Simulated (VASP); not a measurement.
**GaN: single point with PBEsol+D3(BJ)**

The system is GaN, a slab with vacuum.

```
Ga N
1.0
     3.12385    0.00000    0.00000
    -1.56192    2.70533    0.00000
     0.00000    0.00000   21.34000
Ga N
1 1
Direct
  0.33333 0.66667 0.64111
  0.00000 0.00000 0.64270
```

```json
{"Program": "VASP 6.6.1", "Task": "single point", "Functional": "PBEsol", "Dispersion": "D3(BJ)", "Potentials or basis": "VASP PAW PBE potentials, release 64 (Ga_d, N)", "Cutoff": "520 eV", "k mesh": "12 × 12 × 1", "Occupations": "gaussian, width 0.04 eV", "Spin": "no spin polarisation"}
```

```
Largest force              : 0.114 eV/Å
Band gap on the k mesh     : 2.64 eV (least direct gap 2.74 eV)
Dispersion energy per atom : -0.068 eV
```

Forces on the atoms (eV/Å):
```
Ga   0.000  0.000  0.114
N    0.000  0.000 -0.114
```

Levels at points of the mesh, in eV from the valence-band top:
```
           k point  band 7  band 8  band 9  band 10  band 11  band 12
(0.00, 0.00, 0.00)   -2.87   -0.10   -0.10     2.64     4.93     5.27
(0.50, 0.00, 0.00)   -6.32   -2.13   -0.38     4.89     5.79     8.63
```

Wall time 100 s on 1 thread of Intel Xeon 8481C, on a shared host, peak memory 0.3 GiB.

Caveat: the PAW data sets were made with another functional, which shifts forces and pressure a little.
